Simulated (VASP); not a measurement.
# TiIn2Te3 (R-3m) in VASP: further runs

Runs on TiIn2Te3. Level: PBE. Tasks: single point.

Everything below comes from runs of VASP 6.6.1. Logs are shortened: lines on timing, memory, paths and dates and some standing lists are left out, and cuts for length are marked.

## Step 1: The cell of the first run

Symmetry: R-3m, No. 166, trigonal system. Conventional cell: a = 6.397 Å, b = 6.397 Å, c = 16.052 Å, α = 90.00°, β = 90.00°, γ = 120.00°. Ti (site symmetry -3m) has 6 Te at 3.25 Å and 6 In at 3.75 Å within 4.3 Å. Within 4.9 Å of In (site symmetry 3m) lie 3 Ti at 3.75 Å and 9 Te at 3.77 to 3.83 Å and 4 In at 3.93 to 4.00 Å. Te (site symmetry 2/m) has 4 Te at 3.20 Å and 2 Ti at 3.25 Å and 6 In at 3.77 to 3.83 Å within 4.2 Å.

The cell was generated, and may not be a known phase.

## Step 2: Single point, PBE

INCAR reads:

```
SYSTEM = TiIn2Te3
ALGO     = Normal         ! electronic algorithm
EDIFF    = 1E-6           ! SCF threshold, eV
ENCUT    = 500            ! plane-wave cutoff, eV
GGA      = PE             ! functional
GGA_COMPAT= .FALSE.      
ISIF     = 2              ! what is computed and relaxed
ISMEAR   = 0              ! smearing method
LASPH    = .TRUE.         ! aspherical terms in the spheres
LCHARG   = .FALSE.        ! write CHGCAR
LREAL    = .FALSE.        ! projectors in reciprocal space
LWAVE    = .FALSE.        ! write WAVECAR
NBANDS   = 37             ! bands
NELM     = 120            ! most SCF steps
PREC     = Accurate       ! precision mode
SIGMA    = 0.1            ! smearing width, eV
```

KPOINTS reads:

```
k-points
0
G
  3 3 3
  0 0 0
```

POSCAR reads:

```
TiIn2Te3
1.0
    3.1986234800      1.8467261300      5.3505258700
   -3.1986234800      1.8467261300      5.3505258700
    0.0000000000     -3.6934522500      5.3505258700
Ti In Te
1 2 3
Direct
    0.5000000000      0.5000000000      0.5000000000
    0.1245568100      0.1245568100      0.1245568100
    0.8754431900      0.8754431900      0.8754431900
    0.5000000000      0.5000000000      0.0000000000
    0.5000000000      0.0000000000      0.5000000000
    0.0000000000      0.5000000000      0.5000000000
```

Potentials or basis: VASP PAW PBE potentials, release 64 (Ti_sv, In_d, Te).

Started as:

```sh
$ cat potpaw_PBE.64/Ti_sv/POTCAR potpaw_PBE.64/In_d/POTCAR potpaw_PBE.64/Te/POTCAR > POTCAR
$ mpirun -np 1 vasp_std > vasp.out
```

OUTCAR:

```text
SYSTEM = TiIn2Te3
   EDIFF = 1E-6
   ENCUT = 500
   GGA = PE
   ISIF = 2
   ISMEAR = 0
   LASPH = .TRUE.
   LREAL = .FALSE.
   NELM = 120
   PREC = Accurate

 ion  position               nearest neighbor table
   1  0.500  0.500  0.500-   4 3.25   4 3.25   6 3.25   5 3.25   5 3.25   6 3.25
   2  0.125  0.125  0.125-   5 3.77   6 3.77   4 3.77   4 3.77   6 3.77   5 3.77   5 3.83   6 3.83
                             4 3.83   3 3.93   3 3.93   3 3.93   3 4.00
   3  0.875  0.875  0.875-   5 3.77   6 3.77   4 3.77   4 3.77   5 3.77   6 3.77   5 3.83   6 3.83
                             4 3.83   2 3.93   2 3.93   2 3.93   2 4.00
   4  0.500  0.500  0.000-   5 3.20   6 3.20   5 3.20   6 3.20   1 3.25   1 3.25   3 3.77   2 3.77
                             3 3.77   2 3.77   3 3.83   2 3.83
   5  0.500  0.000  0.500-   4 3.20   4 3.20   6 3.20   6 3.20   1 3.25   1 3.25   3 3.77   2 3.77
                             3 3.77   2 3.77   3 3.83   2 3.83
   6  0.000  0.500  0.500-   4 3.20   4 3.20   5 3.20   5 3.20   1 3.25   1 3.25   3 3.77   2 3.77
                             2 3.77   3 3.77   3 3.83   2 3.83

  LATTYP: Found a trigonal (rhomboedric) cell.
 ALAT       =     6.5015164886
 COS(alpha) =     0.5159091199

  Lattice vectors:

 A1 = (   3.1986234800,   1.8467261300,   5.3505258700)
 A2 = (  -3.1986234800,   1.8467261300,   5.3505258700)
 A3 = (   0.0000000000,  -3.6934522500,   5.3505258700)

Analysis of symmetry for initial positions (statically):
=====================================================================
 Subroutine PRICEL returns:
 Original cell was already a primitive cell.

 Routine SETGRP: Setting up the symmetry group for a
 trigonal (rhombohedral) supercell.

 Subroutine GETGRP returns: Found 12 space group operations
 (whereof 12 operations were pure point group operations)
 out of a pool of 12 trial point group operations.

The static configuration has the point symmetry D_3d.

Analysis of symmetry for dynamics (positions and initial velocities):
=====================================================================
 Subroutine PRICEL returns:
 Original cell was already a primitive cell.

 Routine SETGRP: Setting up the symmetry group for a
 trigonal (rhombohedral) supercell.

 Subroutine GETGRP returns: Found 12 space group operations
 (whereof 12 operations were pure point group operations)
 out of a pool of 12 trial point group operations.

The dynamic configuration has the point symmetry D_3d.

 Subroutine INISYM returns: Found 12 space group operations
 (whereof 12 operations are pure point group operations),
 and found     1 'primitive' translations

----------------------------------------------------------------------------------------

                                     Primitive cell

  volume of cell :     189.6327

  direct lattice vectors                    reciprocal lattice vectors
     3.198623480  1.846726130  5.350525870     0.156317242  0.090249802  0.062299172
    -3.198623480  1.846726130  5.350525870    -0.156317242  0.090249802  0.062299172
     0.000000000 -3.693452250  5.350525870     0.000000000 -0.180499603  0.062299172

  length of vectors
     6.501516489  6.501516489  6.501516485     0.190948406  0.190948406  0.190948406

  position of ions in fractional coordinates (direct lattice)
     0.500000000  0.500000000  0.500000000
     0.124556810  0.124556810  0.124556810
     0.875443190  0.875443190  0.875443190
     0.500000000  0.500000000  0.000000000
     0.500000000  0.000000000  0.500000000
     0.000000000  0.500000000  0.500000000

  ion indices of the primitive-cell ions
   primitive index   ion index
                 1           1
                 2           2
                 3           3
                 4           4
                 5           5
                 6           6

----------------------------------------------------------------------------------------

 KPOINTS: k-points

Automatic generation of k-mesh.
 Grid dimensions read from file:
 generate k-points for:    3    3    3

 Generating k-lattice:

  Cartesian coordinates                     Fractional coordinates (reciprocal lattice)
     0.052105747  0.030083267  0.020766391     0.333333333  0.000000000  0.000000000
    -0.052105747  0.030083267  0.020766391     0.000000000  0.333333333  0.000000000
     0.000000000 -0.060166534  0.020766391     0.000000000  0.000000000  0.333333333

  Length of vectors
     0.063649469  0.063649469  0.063649469

  Shift w.r.t. Gamma in fractional coordinates (k-lattice)
     0.000000000  0.000000000  0.000000000

 Subroutine IBZKPT returns following result:
 ===========================================

 Found      6 irreducible k-points:

 Following reciprocal coordinates:
            Coordinates               Weight
  0.000000  0.000000  0.000000      1.000000
  0.333333  0.000000  0.000000      6.000000
  0.333333  0.333333  0.000000      6.000000
 -0.333333  0.333333  0.000000      6.000000
  0.333333  0.333333  0.333333      2.000000
 -0.333333  0.333333  0.333333      6.000000
   k-points           NKPTS =      6   k-points in BZ     NKDIM =      6   number of bands    NBANDS=     37
   number of dos      NEDOS =    301   number of ions     NIONS =      6
   total plane-waves  NPLWV = 110592
   dimension x,y,z NGX =    48 NGY =   48 NGZ =   48
   dimension x,y,z NGXF=    96 NGYF=   96 NGZF=   96
   ions per type =               1   2   3
   NGX,Y,Z   is equivalent  to a cutoff of  12.27, 12.27, 12.27 a.u.
   NGXF,Y,Z  is equivalent  to a cutoff of  24.55, 24.55, 24.55 a.u.
 SYSTEM =  TiIn2Te3
   PREC   = accura    normal or accurate (medium, high low for compatibility)
   ISTART =      0    job   : 0-new  1-cont  2-samecut
   ICHARG =      2    charge: 1-file 2-atom 10-const
   ISPIN  =      1    spin polarized calculation?
   LNONCOLLINEAR =      F non collinear calculations
   LSORBIT =      F    spin-orbit coupling
   LASPH  =      T    aspherical Exc in radial PAW
   ENCUT  =  500.0 eV  36.75 Ry    6.06 a.u.  11.85 11.85 11.85*2*pi/ulx,y,z
   NELM   =    120;   NELMIN=  2; NELMDL= -5     # of ELM steps
   EDIFF  = 0.1E-05   stopping-criterion for ELM
   LREAL  =      F    real-space projection
   EDIFFG = 0.1E-04   stopping-criterion for IOM
   NSW    =      0    number of steps for IOM
   IBRION =     -1    ionic relax: 0-MD 1-quasi-New 2-CG
   NFREE  =      0    steps in history (QN), initial steepest desc. (CG)
   ISIF   =      2    stress and relaxation
   ISYM   =      2    0-nonsym 1-usesym 2-fastsym
   POTIM  = 0.5000    time-step for ionic-motion
   TEBEG  =    0.0;   TEEND  =   0.0 temperature during run
   PSTRESS=    0.0 pullay stress
   NELECT =      56.0000    total number of electrons
   NUPDOWN=      -1.0000    fix difference up-down
   EMIN   =  10.00;   EMAX   =-10.00  energy-range for DOS
   EFERMI =   0.00;   METHOD = LEGACY
   ISMEAR =     0;   SIGMA  =   0.10  broadening in eV -4-tet -1-fermi 0-gaus
   EFERMI_NEDOS =   21; number of points for ismear=-14 and -15
   IALGO  =     38    algorithm
   IMIX   =      4    mixing-type and parameters
     AMIX     =   0.40;   BMIX     =  1.00
     AMIX_MAG =   1.60;   BMIX_MAG =  1.00
  volume/ion in A,a.u.               =      31.61       213.28
  Fermi-wavevector in a.u.,A,eV,Ry     =   1.090184  2.060149 16.170534  1.188501
  Thomas-Fermi vector in A             =   2.226403
   LORBIT       =      0    0 simple, 1 ext, 2 COOP (PROOUT), +10 PAW based schemes
   GGA     = PE    functional components
   LHFCALC =     F    Hartree Fock is set to
   AEXX    =    0.0000 exact exchange contribution
   IVDW    =     0    specifies the selected vdW correction
   LEPSILON=     F    determine dielectric tensor
   LRPA    =     F    only Hartree local field effects (RPA)
 non-spin polarized calculation
 Gauss-broadening in eV      SIGMA  =   0.10
  energy-cutoff  :      500.00
  volume of cell :      189.63
 maximum number of plane-waves:      4838
   NGX = 23   NGY = 23   NGZ = 23

 number of electron      55.9999988 magnetization

 Free energy of the ion-electron system (eV)
  ---------------------------------------------------
  ext. energy  EPLUGINS =         0.00000000
  ---------------------------------------------------
  free energy    TOTEN  =       -20.93443531 eV

  energy without entropy =      -20.89299966  energy(sigma->0) =      -20.91371748

 E-fermi :   5.9807     XC(G=0):  -9.3354

 val. band max:        5.9784094447   @ k =   0.0000   0.0000   0.0000
 cond. band min:       6.0223344571   @ k =   0.3333   0.3333   0.0000
 fundamental gap:      0.0439250124
 Fermi energy:         5.9806710741

 k-point     1 :       0.0000    0.0000    0.0000
  band No.  band energies     occupation
      1     -51.9815      2.00000
      2     -28.2568      2.00000
      3     -28.2568      2.00000
      4     -28.1983      2.00000
      5      -8.6018      2.00000
      6      -8.5832      2.00000
[... 29 lines left out ...]
     36       8.1453      0.00000
     37       8.1453      0.00000

 k-point     2 :       0.3333    0.0000    0.0000
  band No.  band energies     occupation
      1     -51.9815      2.00000
      2     -28.2568      2.00000
      3     -28.2568      2.00000
      4     -28.1982      2.00000
      5      -8.6046      2.00000
      6      -8.5895      2.00000
[... 29 lines left out ...]
     36       8.2545      0.00000
     37       8.5272      0.00000

 k-point     3 :       0.3333    0.3333    0.0000
  band No.  band energies     occupation
      1     -51.9815      2.00000
      2     -28.2568      2.00000
      3     -28.2568      2.00000
      4     -28.1982      2.00000
      5      -8.6047      2.00000
      6      -8.5927      2.00000
[... 29 lines left out ...]
     36       8.3819      0.00000
     37       8.4785      0.00000

 k-point     4 :      -0.3333    0.3333    0.0000
  band No.  band energies     occupation
      1     -51.9815      2.00000
      2     -28.2568      2.00000
      3     -28.2568      2.00000
      4     -28.1982      2.00000
      5      -8.6079      2.00000
      6      -8.5906      2.00000
[... 29 lines left out ...]
     36       8.1981      0.00000
     37       8.8994      0.00000

 k-point     5 :       0.3333    0.3333    0.3333
  band No.  band energies     occupation
      1     -51.9815      2.00000
      2     -28.2568      2.00000
      3     -28.2568      2.00000
      4     -28.1982      2.00000
      5      -8.6010      2.00000
      6      -8.5889      2.00000
[... 29 lines left out ...]
     36       8.1694      0.00000
     37       8.2333      0.00000

 k-point     6 :      -0.3333    0.3333    0.3333
  band No.  band energies     occupation
      1     -51.9815      2.00000
      2     -28.2568      2.00000
      3     -28.2568      2.00000
      4     -28.1982      2.00000
      5      -8.6101      2.00000
      6      -8.5882      2.00000
[... 29 lines left out ...]
     36       8.5964      0.00000
     37       8.8755      0.00000

------------------------ aborting loop because EDIFF is reached ----------------------------------------

  FORCE on cell =-STRESS in cart. coord.  units (eV):
  Direction    XX          YY          ZZ          XY          YZ          ZX
  --------------------------------------------------------------------------------------
  -------------------------------------------------------------------------------------
  Total       -0.5611923     -0.5611923    -10.9929634      0.0000000     -0.0000000      0.0000000
  in kB       -4.7414258     -4.7414258    -92.8778235      0.0000000     -0.0000001      0.0000000
  external PRESSURE =     -34.1202250 kB  Pullay stress =       0.0000000 kB

 VOLUME and BASIS-vectors are now :
 -----------------------------------------------------------------------------
  energy-cutoff  :      500.00
  volume of cell :      189.63
      direct lattice vectors                 reciprocal lattice vectors
     3.198623480  1.846726130  5.350525870     0.156317242  0.090249802  0.062299172
    -3.198623480  1.846726130  5.350525870    -0.156317242  0.090249802  0.062299172
     0.000000000 -3.693452250  5.350525870     0.000000000 -0.180499603  0.062299172

 POSITION                                       TOTAL-FORCE (eV/Angst)
 -----------------------------------------------------------------------------------
      0.00000      0.00000      8.02579        -0.000000      0.000000      0.000000
      0.00000      0.00000      1.99933         0.000000      0.000000      0.128506
      0.00000      0.00000     14.05224         0.000000     -0.000000     -0.128506
      0.00000      1.84673      5.35053         0.000000      0.000000      0.000000
      1.59931     -0.92336      5.35053         0.000000      0.000000      0.000000
     -1.59931     -0.92336      5.35053         0.000000     -0.000000      0.000000
 -----------------------------------------------------------------------------------
    total drift:                               -0.000000      0.000000     -0.000000

  FREE ENERGIE OF THE ION-ELECTRON SYSTEM (eV)
  ---------------------------------------------------
  free  energy   TOTEN  =       -20.9344353120 eV

  energy  without entropy=      -20.8929996563  energy(sigma->0) =      -20.91371748
```

It took 1.8 min on 1 thread of Intel Xeon (Emerald Rapids), shared host; peak memory 0.33 GiB.

What came out:

```
Free energy            : -20.9344 eV
Pressure               : -3.4 GPa
Largest force          : 0.129 eV/Å
Band gap on the k mesh : zero (bands 28 and 29 overlap by 0.50 eV)
```

Forces on the atoms (eV/Å):
```
Ti   0.000  0.000  0.000
In   0.000  0.000  0.129
In   0.000  0.000 -0.129
Te   0.000  0.000  0.000
Te   0.000  0.000  0.000
Te   0.000  0.000  0.000
```

Levels at points of the mesh, in eV from the Fermi level:
| k point | band 26 | band 27 | band 28 | band 29 | band 30 | band 31 |
| --- | --- | --- | --- | --- | --- | --- |
| (0.00, 0.00, 0.00) | -0.94 | -0.94 | -0.46 | 0.00 | 0.26 | 0.26 |

Caveat: the k points lie up to 0.40 Å⁻¹ apart, too coarse for converged energies and pressures of a metal; spin-orbit coupling is left out, which moves the levels of the heavy elements.

## Step 3: Single point, PBE, collinear spin

INCAR reads:

```
PREC = Accurate
ENCUT = 500
EDIFF = 1E-6
ISMEAR = 0
SIGMA = 0.1
LREAL = False
LASPH = True
NELM = 200
ALGO = Normal
ISIF = 2
LWAVE = False
LCHARG = True
ISPIN = 2
MAGMOM = 1 0 0 0 0 0
LORBIT = 11
LMAXMIX = 4
GGA = PE
LELF = True
LVHAR = True
NBANDS = 41
GGA_COMPAT = False
```

KPOINTS reads:

```
Automatic mesh
0
Gamma
  3 3 3
```

POSCAR is that of step 2.

Potentials or basis: VASP PAW PBE potentials, release 64 (Ti_sv, In_d, Te).

Started as:

```sh
$ cat potpaw_PBE.64/Ti_sv/POTCAR potpaw_PBE.64/In_d/POTCAR potpaw_PBE.64/Te/POTCAR > POTCAR
$ mpirun -np 1 vasp_std > vasp.out
```

Run time: 4.2 min. Hardware: 1 thread of Intel Xeon (Emerald Rapids), shared host; peak memory 0.43 GiB.

Results (log left out):

| Property | Result |
| --- | --- |
| Free energy | -20.9344 eV |
| Pressure | -3.4 GPa |
| Largest force | 0.129 eV/Å |
| Band gap on the k mesh | zero (filled and empty bands overlap) |
| Net moment | 0.00 μB per cell |
| Valence electrons inside the program's atomic spheres | Ti 9.98; In 11.20; Te 3.31 |

Forces on the atoms (eV/Å):
```
Ti   0.000  0.000  0.000
In   0.000  0.000  0.129
In   0.000  0.000 -0.129
Te   0.000  0.000  0.000
Te   0.000  0.000  0.000
Te   0.000  0.000  0.000
```

Stress tensor (GPa, compression positive):
```
-0.49  0.00  0.00
 0.00 -0.49  0.00
 0.00  0.00 -9.31
```

Levels at points of the mesh, in eV from the Fermi level:
Spin up:
| k point | band 25 | band 26 | band 27 | band 28 | band 29 | band 30 | band 31 | band 32 |
| --- | --- | --- | --- | --- | --- | --- | --- | --- |
| (0.00, 0.00, 0.00) | -1.98 | -0.95 | -0.95 | -0.46 | 0.00 | 0.26 | 0.26 | 1.18 |
Spin down:
| k point | band 25 | band 26 | band 27 | band 28 | band 29 | band 30 | band 31 | band 32 |
| --- | --- | --- | --- | --- | --- | --- | --- | --- |
| (0.00, 0.00, 0.00) | -1.98 | -0.94 | -0.94 | -0.46 | -0.01 | 0.26 | 0.26 | 1.18 |

Caveat: the k points lie up to 0.40 Å⁻¹ apart, too coarse for converged energies and pressures of a metal; spin-orbit coupling is left out, which moves the levels of the heavy elements.

The gap in the log of VASP goes by the Fermi energy; the results here count the filled bands.